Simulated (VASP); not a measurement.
A run of VASP 6.6.1 is set up as follows.

Contents of INCAR:

```
SYSTEM = V
  PREC = Accurate
  ENCUT = 520
  EDIFF = 1E-6
  ISMEAR = -1
  SIGMA = 0.05
  LREAL = .False.
  LASPH = .True.
  NELM = 150
  ALGO = Normal
  ISIF = 2
  LWAVE = .False.
  LCHARG = .False.
  ISPIN = 2
  MAGMOM = 1.5
  LORBIT = 11
  LMAXMIX = 4
  GGA = PE
  NBANDS = 16
```

File KPOINTS:

```
Automatic mesh
0
Gamma
  19 19 19
  0 0 0
```

POSCAR

```
V
1.0
    0.0000000000      1.9240600490      1.9240600490
    1.9240600490      0.0000000000      1.9240600490
    1.9240600490      1.9240600490      0.0000000000
V
1
Direct
    0.0000000000      0.0000000000      0.0000000000
```

Potentials or basis: VASP PAW PBE potentials, release 64 (V_sv).

The run is started by

```sh
$ cat potpaw_PBE.64/V_sv/POTCAR > POTCAR
$ mpirun -np 1 vasp_std > vasp.out
```

Task: Estimate the net moment.

Result: 0.00 μB per cell.

Task: Predict the pressure.

Result: -3.9 GPa.

Cost: the PBE single point behind this needed 31 s of wall time on one MPI rank of Intel Xeon 6975P-C (Granite Rapids). The host was shared, so the time is rough.
